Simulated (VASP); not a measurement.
The system is Co.

```xyz
1
Lattice="0.0000 1.7691 1.7691 1.7691 0.0000 1.7691 1.7691 1.7691 0.0000" Properties=species:S:1:pos:R:3 pbc="T T T"
Co    0.0000    0.0000    0.0000
```

| Quantity | Value |
| --- | --- |
| Program | VASP 6.6.1 |
| Task | relaxation of cell and atoms |
| Functional | BLYP |
| Potentials or basis | VASP PAW PBE potentials, release 64 (Co) |
| Cutoff | 600 eV |
| k mesh | 15 × 15 × 15 |
| Occupations | fermi-dirac, width 0.1 eV |
| Spin | no spin polarisation |

At the start: pressure -5.3 GPa; volume 11.07 Å³/atom.

Task: Where does the relaxation end?

Result: Over 3 steps the energy falls by 4.9 meV/atom and the volume is 10.79 Å³/atom (-2.6 %); space group Fm-3m (No. 225, to 0.05 Å).

Step by step:
| step | energy change (eV) | largest force (eV/Å) | pressure (GPa) | volume (Å³) |
| --- | --- | --- | --- | --- |
| 1 | 0.0000 | 0.0000 | -5.30 | 11.07 |
| 2 | 0.0008 | 0.0000 | 6.36 | 10.50 |
| 3 | -0.0049 | 0.0000 | -0.03 | 10.79 |

Final structure:
```xyz
1
Lattice="0.0000 1.7538 1.7538 1.7538 0.0000 1.7538 1.7538 1.7538 0.0000" Properties=species:S:1:pos:R:3 pbc="T T T"
Co    0.0000    0.0000    0.0000
```

Caveat: the PAW data sets were made with another functional, which shifts forces and pressure a little; the run has no spin polarisation.

Timing: the BLYP cell relaxation behind this took 33 s of wall time on one MPI rank of Intel Xeon Platinum 8259CL (Skylake/Cascade Lake). Launch command: `mpirun -np 1 vasp_std > vasp.out`. The host was shared, so the time is rough.
